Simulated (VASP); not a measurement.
Wanted: the native input for a VASP 6.6.1 run.

```yaml
Task: single point
Functional: r2SCAN
Potentials_or_basis: VASP PAW PBE potentials, release 64 (Mg_sv, F)
Cutoff: 920 eV
k_mesh: 6 × 6 × 10
Occupations: fermi-dirac, width 0.02 eV
Spin: no spin polarisation
Dipole_correction: no
Further_INCAR_settings: ALGO = Normal; EDIFF = 1e-06; NBANDS = 33
```

MgF2:

```
CELL_PARAMETERS angstrom
4.68680 0.00000 0.00000
0.00000 4.68680 0.00000
0.00000 0.00000 3.08948
ATOMIC_POSITIONS crystal
Mg 0.00000 0.00000 0.00000
Mg 0.50000 0.50000 0.50000
F 0.30381 0.30381 0.00000
F 0.19619 0.80381 0.50000
F 0.69619 0.69619 0.00000
F 0.80381 0.19619 0.50000
```

One way to write it, as run:

POSCAR

```
MgF2
1.0
    4.6867963900      0.0000000000      0.0000000000
    0.0000000000      4.6867963900      0.0000000000
    0.0000000000      0.0000000000      3.0894819600
Mg F
2 4
Direct
    0.0000000000      0.0000000000      0.0000000000
    0.5000000000      0.5000000000      0.5000000000
    0.3038128828      0.3038128828      0.0000000000
    0.1961871172      0.8038128828      0.5000000000
    0.6961871172      0.6961871172      0.0000000000
    0.8038128828      0.1961871172      0.5000000000
```

INCAR.step1

```
PREC = Accurate
ENCUT = 920
ISMEAR = -1
SIGMA = 0.02
LREAL = F
LASPH = T
NELM = 120
NBANDS = 33
GGA = PE
ALGO = Normal
EDIFF = 1E-5
LWAVE = T
LCHARG = F
GGA_COMPAT = F
```

INCAR.step2

```
PREC = Accurate
ENCUT = 920
EDIFF = 1E-6
ISMEAR = -1
SIGMA = 0.02
LREAL = F
LASPH = T
NELM = 120
ALGO = Normal
ISIF = 2
LWAVE = F
LCHARG = F
METAGGA = R2SCAN
LMIXTAU = T
NBANDS = 33
ISTART = 1
GGA_COMPAT = F
```

KPOINTS

```
Automatic mesh
0
Gamma
  6 6 10
```

Potentials or basis: VASP PAW PBE potentials, release 64 (Mg_sv, F).

Run with:

```bash
$ cat potpaw_PBE.64/Mg_sv/POTCAR potpaw_PBE.64/F/POTCAR > POTCAR
$ cp INCAR.step1 INCAR
$ mpirun -np 1 vasp_std > vasp.out
$ cp INCAR.step2 INCAR
$ mpirun -np 1 vasp_std > vasp.out
```

It gave:

The pressure is -3.9 GPa and the largest force is 0.004 eV/Å. The band gap on the k mesh is 7.79 eV.

Caveat: the cell stands under tension; the PAW data sets were made with another functional, which shifts forces and pressure a little.

Wall time 8.2 min on 1 thread of Intel(R) Xeon(R) Platinum 8559C (Emerald Rapids), on a shared host, peak memory 0.44 GiB.
